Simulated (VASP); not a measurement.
# Ga2As5 (F-43m) in VASP: single point with PBE

Aim: the single point of Ga2As5 with PBE.

Everything below comes from runs of VASP 6.6.1. Logs are shortened: lines on timing, memory, paths and dates and some standing lists are left out, and cuts for length are marked.

### 1 The cell of the first run

Symmetry: F-43m, No. 216, cubic system. The conventional cell has a = 9.574 Å, b = 9.574 Å, c = 9.574 Å, α = 90.00°, β = 90.00°, γ = 90.00°. Within 5.1 Å of Ga (site symmetry -43m) lie 16 As at 3.91 to 4.15 Å and 6 Ga at 4.79 Å. Ga (site symmetry -43m) has 4 As at 2.60 Å within 3.4 Å. Within 5.4 Å of As (site symmetry -43m) lie 12 As at 4.09 Å and 8 Ga at 4.15 Å. Within 3.3 Å of As (site symmetry 3m) lie 3 As at 2.52 Å and 1 Ga at 2.60 Å.

The cell was generated, and may not be a known phase.

### 2 Single point, PBE

Contents of INCAR:

```
SYSTEM = Ga2As5
ALGO     = Normal         ! electronic algorithm
EDIFF    = 1E-6           ! SCF threshold, eV
ENCUT    = 500            ! plane-wave cutoff, eV
GGA      = PE             ! functional
GGA_COMPAT= .False.      
ISIF     = 2              ! what is computed and relaxed
ISMEAR   = 0              ! smearing method
LASPH    = .True.         ! aspherical terms in the spheres
LCHARG   = .True.         ! write CHGCAR
LELF     = .True.         ! ELF
LREAL    = .False.        ! projectors in reciprocal space
LVHAR    = .True.       
LWAVE    = .False.        ! write WAVECAR
NBANDS   = 34             ! bands
NELM     = 120            ! most SCF steps
PREC     = Accurate       ! precision mode
SIGMA    = 0.2            ! smearing width, eV
```

Contents of KPOINTS:

```
k-points
0
Gamma
  3 3 3
  0 0 0
```

Contents of POSCAR:

```
Ga2As5
1.0
    0.0000000000      4.7867795362      4.7867795362
    4.7867795362      0.0000000000      4.7867795362
    4.7867795362      4.7867795362      0.0000000000
Ga As
2 5
Direct
    0.5000000000      0.5000000000      0.5000000000
    0.0000000000      0.0000000000      0.0000000000
    0.7500000000      0.7500000000      0.7500000000
    0.1568108743      0.1568108743      0.1568108743
    0.1568108743      0.1568108743      0.5295673772
    0.1568108743      0.5295673772      0.1568108743
    0.5295673772      0.1568108743      0.1568108743
```

Potentials or basis: VASP PAW PBE potentials, release 64 (Ga_d, As).

Started as:

```
cat potpaw_PBE.64/Ga_d/POTCAR potpaw_PBE.64/As/POTCAR > POTCAR
mpirun -np 1 vasp_std > vasp.out
```

OUTCAR:

```text
SYSTEM = Ga2As5
   EDIFF = 1E-6
   ENCUT = 500
   GGA = PE
   ISIF = 2
   ISMEAR = 0
   LASPH = .True.
   LREAL = .False.
   NELM = 120
   PREC = Accurate

 ion  position               nearest neighbor table
   1  0.500  0.500  0.500-
   2  0.000  0.000  0.000-   5 2.60   6 2.60   7 2.60   4 2.60
   3  0.750  0.750  0.750-
   4  0.157  0.157  0.157-   5 2.52   6 2.52   7 2.52   2 2.60
   5  0.157  0.157  0.530-   4 2.52   6 2.52   7 2.52   2 2.60
   6  0.157  0.530  0.157-   4 2.52   5 2.52   7 2.52   2 2.60
   7  0.530  0.157  0.157-   4 2.52   5 2.52   6 2.52   2 2.60

  LATTYP: Found a face centered cubic cell.
 ALAT       =     9.5735590724

  Lattice vectors:

 A1 = (   0.0000000000,   4.7867795362,   4.7867795362)
 A2 = (   4.7867795362,   0.0000000000,   4.7867795362)
 A3 = (   4.7867795362,   4.7867795362,   0.0000000000)

Analysis of symmetry for initial positions (statically):
=====================================================================
 Subroutine PRICEL returns:
 Original cell was already a primitive cell.

 Routine SETGRP: Setting up the symmetry group for a
 face centered cubic supercell.

 Subroutine GETGRP returns: Found 24 space group operations
 (whereof 24 operations were pure point group operations)
 out of a pool of 48 trial point group operations.

The static configuration has the point symmetry T_d .

Analysis of symmetry for dynamics (positions and initial velocities):
=====================================================================
 Subroutine PRICEL returns:
 Original cell was already a primitive cell.

 Routine SETGRP: Setting up the symmetry group for a
 face centered cubic supercell.

 Subroutine GETGRP returns: Found 24 space group operations
 (whereof 24 operations were pure point group operations)
 out of a pool of 48 trial point group operations.

The dynamic configuration has the point symmetry T_d .

 Subroutine INISYM returns: Found 24 space group operations
 (whereof 24 operations are pure point group operations),
 and found     1 'primitive' translations

----------------------------------------------------------------------------------------

                                     Primitive cell

  volume of cell :     219.3614

  direct lattice vectors                    reciprocal lattice vectors
     0.000000000  4.786779536  4.786779536    -0.104454361  0.104454361  0.104454361
     4.786779536  0.000000000  4.786779536     0.104454361 -0.104454361  0.104454361
     4.786779536  4.786779536  0.000000000     0.104454361  0.104454361 -0.104454361

  length of vectors
     6.769528540  6.769528540  6.769528540     0.180920261  0.180920261  0.180920261

  position of ions in fractional coordinates (direct lattice)
     0.500000000  0.500000000  0.500000000
     0.000000000  0.000000000  0.000000000
     0.750000000  0.750000000  0.750000000
     0.156810874  0.156810874  0.156810874
     0.156810874  0.156810874  0.529567377
     0.156810874  0.529567377  0.156810874
     0.529567377  0.156810874  0.156810874

  ion indices of the primitive-cell ions
   primitive index   ion index
                 1           1
                 2           2
                 3           3
                 4           4
                 5           5
                 6           6
                 7           7

----------------------------------------------------------------------------------------

 KPOINTS: k-points

Automatic generation of k-mesh.
 Grid dimensions read from file:
 generate k-points for:    3    3    3

 Generating k-lattice:

  Cartesian coordinates                     Fractional coordinates (reciprocal lattice)
    -0.034818120  0.034818120  0.034818120     0.333333333  0.000000000  0.000000000
     0.034818120 -0.034818120  0.034818120     0.000000000  0.333333333  0.000000000
     0.034818120  0.034818120 -0.034818120     0.000000000  0.000000000  0.333333333

  Length of vectors
     0.060306754  0.060306754  0.060306754

  Shift w.r.t. Gamma in fractional coordinates (k-lattice)
     0.000000000  0.000000000  0.000000000

 Subroutine IBZKPT returns following result:
 ===========================================

 Found      4 irreducible k-points:

 Following reciprocal coordinates:
            Coordinates               Weight
  0.000000  0.000000  0.000000      1.000000
  0.333333  0.000000  0.000000      8.000000
  0.333333  0.333333  0.000000      6.000000
 -0.333333  0.333333  0.000000     12.000000
   k-points           NKPTS =      4   k-points in BZ     NKDIM =      4   number of bands    NBANDS=     34
   number of dos      NEDOS =    301   number of ions     NIONS =      7
   total plane-waves  NPLWV = 125000
   dimension x,y,z NGX =    50 NGY =   50 NGZ =   50
   dimension x,y,z NGXF=   100 NGYF=  100 NGZF=  100
   ions per type =               2   5
   NGX,Y,Z   is equivalent  to a cutoff of  12.28, 12.28, 12.28 a.u.
   NGXF,Y,Z  is equivalent  to a cutoff of  24.56, 24.56, 24.56 a.u.
 SYSTEM =  Ga2As5
   PREC   = accura    normal or accurate (medium, high low for compatibility)
   ISTART =      0    job   : 0-new  1-cont  2-samecut
   ICHARG =      2    charge: 1-file 2-atom 10-const
   ISPIN  =      1    spin polarized calculation?
   LNONCOLLINEAR =      F non collinear calculations
   LSORBIT =      F    spin-orbit coupling
   LASPH  =      T    aspherical Exc in radial PAW
   ENCUT  =  500.0 eV  36.75 Ry    6.06 a.u.  12.34 12.34 12.34*2*pi/ulx,y,z
   NELM   =    120;   NELMIN=  2; NELMDL= -5     # of ELM steps
   EDIFF  = 0.1E-05   stopping-criterion for ELM
   LREAL  =      F    real-space projection
   EDIFFG = 0.1E-04   stopping-criterion for IOM
   NSW    =      0    number of steps for IOM
   IBRION =     -1    ionic relax: 0-MD 1-quasi-New 2-CG
   NFREE  =      0    steps in history (QN), initial steepest desc. (CG)
   ISIF   =      2    stress and relaxation
   ISYM   =      2    0-nonsym 1-usesym 2-fastsym
   POTIM  = 0.5000    time-step for ionic-motion
   TEBEG  =    0.0;   TEEND  =   0.0 temperature during run
   PSTRESS=    0.0 pullay stress
   NELECT =      51.0000    total number of electrons
   NUPDOWN=      -1.0000    fix difference up-down
   EMIN   =  10.00;   EMAX   =-10.00  energy-range for DOS
   EFERMI =   0.00;   METHOD = LEGACY
   ISMEAR =     0;   SIGMA  =   0.20  broadening in eV -4-tet -1-fermi 0-gaus
   EFERMI_NEDOS =   21; number of points for ismear=-14 and -15
   IALGO  =     38    algorithm
   IMIX   =      4    mixing-type and parameters
     AMIX     =   0.40;   BMIX     =  1.00
     AMIX_MAG =   1.60;   BMIX_MAG =  1.00
  volume/ion in A,a.u.               =      31.34       211.47
  Fermi-wavevector in a.u.,A,eV,Ry     =   1.006649  1.902291 13.787362  1.013343
  Thomas-Fermi vector in A             =   2.139405
   LORBIT       =      0    0 simple, 1 ext, 2 COOP (PROOUT), +10 PAW based schemes
   GGA     = PE    functional components
   LHFCALC =     F    Hartree Fock is set to
   AEXX    =    0.0000 exact exchange contribution
   IVDW    =     0    specifies the selected vdW correction
   LEPSILON=     F    determine dielectric tensor
   LRPA    =     F    only Hartree local field effects (RPA)
 non-spin polarized calculation
 Gauss-broadening in eV      SIGMA  =   0.20
  energy-cutoff  :      500.00
  volume of cell :      219.36
 maximum number of plane-waves:      5601
 NGX is ok and might be reduce to    50

 number of electron      50.9999976 magnetization

 Free energy of the ion-electron system (eV)
  ---------------------------------------------------
  ext. energy  EPLUGINS =         0.00000000
  ---------------------------------------------------
  free energy    TOTEN  =       -23.78297721 eV

  energy without entropy =      -23.63711485  energy(sigma->0) =      -23.71004603

 E-fermi :   2.1663     XC(G=0):  -8.3378

 val. band max:        2.1386122585   @ k =   0.3333   0.0000   0.0000
 cond. band min:       2.2868387248   @ k =   0.3333   0.3333   0.0000
 fundamental gap:      0.1482264663
 Fermi energy:         2.1663097769

 k-point     1 :       0.0000    0.0000    0.0000
  band No.  band energies     occupation
      1     -13.3837      2.00000
      2     -13.3837      2.00000
      3     -13.3829      2.00000
      4     -13.3829      2.00000
      5     -13.3829      2.00000
      6     -13.0345      2.00000
      7     -13.0345      2.00000
      8     -13.0345      2.00000
      9     -12.9855      2.00000
     10     -12.9855      2.00000
     11     -12.3575      2.00000
     12      -7.8133      2.00000
     13      -7.8133      2.00000
     14      -7.8133      2.00000
     15      -7.2099      2.00000
     16      -5.5531      2.00000
     17      -2.9560      2.00000
     18      -2.0075      2.00000
     19      -2.0075      2.00000
     20      -2.0075      2.00000
     21      -0.1907      2.00000
     22      -0.1907      2.00000
     23       1.5699      1.99998
     24       1.5699      1.99998
     25       1.5699      1.99998
     26       2.1105      1.30715
     27       3.4141      0.00000
     28       3.4141      0.00000
     29       3.4141      0.00000
     30       4.3522      0.00000
     31       4.3522      0.00000
     32       4.3522      0.00000
     33       5.2455      0.00000
     34       5.2455      0.00000

 k-point     2 :       0.3333    0.0000    0.0000
  band No.  band energies     occupation
      1     -13.3837      2.00000
      2     -13.3837      2.00000
      3     -13.3834      2.00000
      4     -13.3828      2.00000
      5     -13.3828      2.00000
      6     -13.0509      2.00000
      7     -13.0341      2.00000
      8     -13.0341      2.00000
      9     -12.9855      2.00000
     10     -12.9855      2.00000
     11     -12.2721      2.00000
     12      -8.4017      2.00000
     13      -7.8393      2.00000
     14      -7.8393      2.00000
     15      -7.0879      2.00000
     16      -4.7637      2.00000
     17      -3.1655      2.00000
     18      -1.7473      2.00000
     19      -1.7473      2.00000
     20      -1.6385      2.00000
     21      -0.3112      2.00000
     22      -0.3112      2.00000
     23       0.6112      2.00000
     24       2.1164      1.27601
     25       2.1386      1.15527
     26       2.1386      1.15527
     27       2.3603      0.17004
     28       2.3603      0.17004
     29       3.7275      0.00000
     30       4.1266      0.00000
     31       4.1266      0.00000
     32       4.3772      0.00000
     33       4.5260      0.00000
     34       5.1876      0.00000

 k-point     3 :       0.3333    0.3333    0.0000
  band No.  band energies     occupation
      1     -13.3838      2.00000
      2     -13.3837      2.00000
      3     -13.3837      2.00000
      4     -13.3828      2.00000
      5     -13.3828      2.00000
      6     -13.0562      2.00000
      7     -13.0338      2.00000
      8     -13.0338      2.00000
      9     -12.9856      2.00000
     10     -12.9854      2.00000
     11     -12.2441      2.00000
     12      -8.4805      2.00000
     13      -7.8730      2.00000
     14      -7.8730      2.00000
     15      -7.1405      2.00000
     16      -4.3213      2.00000
     17      -3.3662      2.00000
     18      -1.9798      2.00000
     19      -1.4390      2.00000
     20      -1.4390      2.00000
     21      -0.3742      2.00000
     22       0.0857      2.00000
     23       0.7534      2.00000
     24       1.2285      2.00000
     25       1.2285      2.00000
     26       2.2868      0.39407
     27       2.7074      0.00013
     28       2.7074      0.00013
     29       3.3301      0.00000
     30       3.9444      0.00000
     31       4.2273      0.00000
     32       4.2273      0.00000
     33       4.8601      0.00000
     34       4.8601      0.00000

 k-point     4 :      -0.3333    0.3333    0.0000
  band No.  band energies     occupation
      1     -13.3838      2.00000
      2     -13.3838      2.00000
      3     -13.3837      2.00000
      4     -13.3828      2.00000
      5     -13.3828      2.00000
      6     -13.0608      2.00000
      7     -13.0337      2.00000
      8     -13.0335      2.00000
      9     -12.9856      2.00000
     10     -12.9855      2.00000
     11     -12.2143      2.00000
     12      -8.5956      2.00000
     13      -7.9460      2.00000
     14      -7.8690      2.00000
     15      -7.0970      2.00000
     16      -3.9187      2.00000
     17      -3.2555      2.00000
     18      -2.5698      2.00000
     19      -1.3542      2.00000
     20      -0.9084      2.00000
     21      -0.3982      2.00000
     22      -0.2319      2.00000
     23       0.5365      2.00000
     24       1.5888      1.99996
     25       1.7212      1.99835
     26       1.7736      1.99452
     27       2.8886      0.00000
     28       2.9408      0.00000
     29       3.0128      0.00000
     30       3.1239      0.00000
     31       4.0897      0.00000
     32       4.1527      0.00000
     33       4.3740      0.00000
     34       4.9821      0.00000

------------------------ aborting loop because EDIFF is reached ----------------------------------------

  FORCE on cell =-STRESS in cart. coord.  units (eV):
  Direction    XX          YY          ZZ          XY          YZ          ZX
  --------------------------------------------------------------------------------------
  -------------------------------------------------------------------------------------
  Total       -0.1405540     -0.1405540     -0.1405540     -0.0000000      0.0000000     -0.0000000
  in kB       -1.0265817     -1.0265817     -1.0265817     -0.0000000      0.0000000     -0.0000000
  external PRESSURE =      -1.0265817 kB  Pullay stress =       0.0000000 kB

 VOLUME and BASIS-vectors are now :
 -----------------------------------------------------------------------------
  energy-cutoff  :      500.00
  volume of cell :      219.36
      direct lattice vectors                 reciprocal lattice vectors
     0.000000000  4.786779536  4.786779536    -0.104454361  0.104454361  0.104454361
     4.786779536  0.000000000  4.786779536     0.104454361 -0.104454361  0.104454361
     4.786779536  4.786779536  0.000000000     0.104454361  0.104454361 -0.104454361

 POSITION                                       TOTAL-FORCE (eV/Angst)
 -----------------------------------------------------------------------------------
      4.78678      4.78678      4.78678        -0.000000     -0.000000     -0.000000
      0.00000      0.00000      0.00000        -0.000000     -0.000000     -0.000000
      7.18017      7.18017      7.18017        -0.000000      0.000000      0.000000
      1.50124      1.50124      1.50124         0.042477      0.042477      0.042477
      3.28554      3.28554      1.50124        -0.042477     -0.042477      0.042477
      3.28554      1.50124      3.28554        -0.042477      0.042477     -0.042477
      1.50124      3.28554      3.28554         0.042477     -0.042477     -0.042477
 -----------------------------------------------------------------------------------
    total drift:                                0.000000      0.000000      0.000000

  FREE ENERGIE OF THE ION-ELECTRON SYSTEM (eV)
  ---------------------------------------------------
  free  energy   TOTEN  =       -23.7829772135 eV

  energy  without entropy=      -23.6371148473  energy(sigma->0) =      -23.71004603
```

Wall time 59 s (1 thread of Intel Xeon 8481C, shared host); peak memory 0.33 GiB.

What came out:

| Property | Result |
| --- | --- |
| Free energy | -23.7830 eV |
| Pressure | -0.1 GPa |
| Largest force | 0.074 eV/Å |
| Band gap on the k mesh | zero (an odd number of electrons rules out a gap without spin polarisation) |

Forces on the atoms (eV/Å):
```
Ga   0.000  0.000  0.000
Ga   0.000  0.000  0.000
As   0.000  0.000  0.000
As   0.042  0.042  0.042
As  -0.042 -0.042  0.042
As  -0.042  0.042 -0.042
As   0.042 -0.042 -0.042
```

Levels at points of the mesh, in eV from the Fermi level:
| k point | band 24 | band 25 | band 26 | band 27 | band 28 | band 29 |
| --- | --- | --- | --- | --- | --- | --- |
| (0.00, 0.00, 0.00) | -0.60 | -0.60 | -0.06 | 1.25 | 1.25 | 1.25 |

Caveat: the k points lie up to 0.38 Å⁻¹ apart, too coarse for converged energies and pressures of a metal; an odd number of electrons without spin polarisation forces a metal; a magnetic or distorted state may lie lower.

The gap in the log of VASP goes by the Fermi energy; the results here count the filled bands.